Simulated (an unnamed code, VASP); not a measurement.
## CsSnBr3 in VASP and in the unnamed code

```
Cs Sn Br
1.0
     5.76009    0.00000    0.00000
     0.00000    5.76009    0.00000
     0.00000    0.00000    5.76009
Cs Sn Br
1 1 3
Direct
  0.00000 0.00000 0.00000
  0.50000 0.50000 0.50000
  0.00000 0.50000 0.50000
  0.50000 0.50000 0.00000
  0.50000 0.00000 0.50000
```

Change from the starting cell: volume scaled by 0.96.

Alike in both runs: task single point; functional PBEsol; k mesh 5 × 5 × 5; occupations fermi-dirac, width 0.05 eV; no spin polarisation.

|  | VASP | unnamed code |
| --- | --- | --- |
| version | VASP 6.6.1 | unnamed code |
| potentials or method | VASP PAW PBE potentials, release 64 (Cs_sv, Sn_d, Br), cutoff 500 eV | all-electron LAPW, scalar-relativistic |

|  | VASP | unnamed code | unnamed code less VASP |
| --- | --- | --- | --- |
| gap on the k mesh at the Fermi level (eV) | 1.76 | 1.76 | +0.002 |
| least direct gap on the mesh (eV) | 1.76 | 1.76 | +0.002 |
| pressure (GPa) | -0.1 | -0.1 | 0.00 |

VASP's potentials were made for PBE, not for PBEsol. The unnamed code ran all-electron here, and VASP with PAW potentials.

Neither program's run includes spin-orbit coupling.

How long it took:

|  | VASP | unnamed code |
| --- | --- | --- |
| wall time | not given | 6.2 s |
| run on | 1 core | 4 threads |
| processor | Intel Xeon 8259CL | AMD EPYC 7R13 (Zen 3) |
| launch command | `mpirun -np 1 vasp_std > vasp.out` | `dft run input.yaml --threads 4 --pin off --max-ram 12288MiB --backend cpu --events-out ev --progress --plain --runs-dir out` |

Each time is that of a single run on a host shared with other jobs, which can slow it. A run may also have computed things that aren't shown. The unnamed code was a development build. These times show the scale of the cost.
